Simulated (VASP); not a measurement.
Set up this calculation in VASP 6.6.1, as the native input.

| Item | Value |
| --- | --- |
| Task | single point |
| Functional | r2SCAN |
| Potentials or basis | VASP PAW PBE potentials, release 64 (Ni, O) |
| Cutoff | 520 eV |
| k mesh | 10 × 10 × 10 |
| Occupations | gaussian, width 0.05 eV |
| Spin | collinear spin, ferromagnetic start |
| Starting moments | [1.96, 0.17] μB |
| Hubbard terms | Ni d U = 6.2 eV |
| Dipole correction | no |
| Further INCAR settings | ALGO = Normal; EDIFF = 1e-07; NBANDS = 19 |

The system is NiO.

```
Ni O
1.0
     0.00000    2.11201    2.11201
     2.11201    0.00000    2.11201
     2.11201    2.11201    0.00000
Ni O
1 1
Cartesian
  0.0000 -0.0354 -0.0354
  2.1120 2.1120 2.1120
```

This cell differs from its parent crystal: all Ni atoms moved +0.050 Å, as atom 1 towards its neighbour atom 1 (Ni) at 2.987 Å.

These files were run (other wordings do the same):

POSCAR

```
NiO
1.0
    0.0000000000      2.1120146539      2.1120146539
    2.1120146539      0.0000000000      2.1120146539
    2.1120146539      2.1120146539      0.0000000000
Ni O
1 1
Direct
   -0.0167401012      0.0000000000      0.0000000000
    0.5000000000      0.5000000000      0.5000000000
```

INCAR.step1

```
SYSTEM = NiO
ALGO = Normal
EDIFF = 1E-4
ENCUT = 520
GGA = PE
ISMEAR = 0
ISPIN = 2
LASPH = .True.
LCHARG = .False.
LDAU = .True.
LDAUJ = 0 0
LDAUL = 2 -1
LDAUTYPE = 2
LDAUU = 6.2 0
LMAXMIX = 4
LREAL = .False.
LWAVE = .True.
MAGMOM = 1.96 0.17
NBANDS = 19
NELM = 150
PREC = Accurate
SIGMA = 0.05
```

INCAR.step2

```
SYSTEM = NiO
ALGO = Normal
EDIFF = 1E-7
ENCUT = 520
ISIF = 2
ISMEAR = 0
ISPIN = 2
ISTART = 1
LASPH = .True.
LCHARG = .False.
LDAU = .True.
LDAUJ = 0 0
LDAUL = 2 -1
LDAUPRINT = 1
LDAUTYPE = 2
LDAUU = 6.2 0
LMAXMIX = 4
LMIXTAU = .True.
LORBIT = 11
LREAL = .False.
LWAVE = .False.
MAGMOM = 1.96 0.17
METAGGA = R2SCAN
NBANDS = 19
NELM = 150
PREC = Accurate
SIGMA = 0.05
```

KPOINTS

```
k-points
0
Gamma
  10 10 10
  0 0 0
```

Potentials or basis: VASP PAW PBE potentials, release 64 (Ni, O).

Run with:

```sh
$ cat potpaw_PBE.64/Ni/POTCAR potpaw_PBE.64/O/POTCAR > POTCAR
$ cp INCAR.step1 INCAR
$ mpirun -np 1 vasp_std > vasp.out
$ cp INCAR.step2 INCAR
$ mpirun -np 1 vasp_std > vasp.out
```

It gave:

The pressure is -8.4 GPa, the largest force is 0.244 eV/Å and the band gap on the k mesh is 3.19 eV (least direct gap 4.02 eV). The net moment is 2.00 μB per cell. The site moments are Ni +1.88; O +0.12 μB. The valence electrons inside the program's atomic spheres are Ni 8.90; O 5.06.

Caveat: the cell differs from its parent crystal (all Ni atoms moved +0.050 Å, as atom 1 towards its neighbour atom 1 (Ni) at 2.987 Å); the cell stands under tension; the PAW data sets were made with another functional, which shifts forces and pressure a little; a cell with one magnetic atom can't hold antiferromagnetic order, which such compounds often take.

It took 10 min on 1 thread of Intel Xeon 8259CL (shared host), peak memory 0.23 GiB.
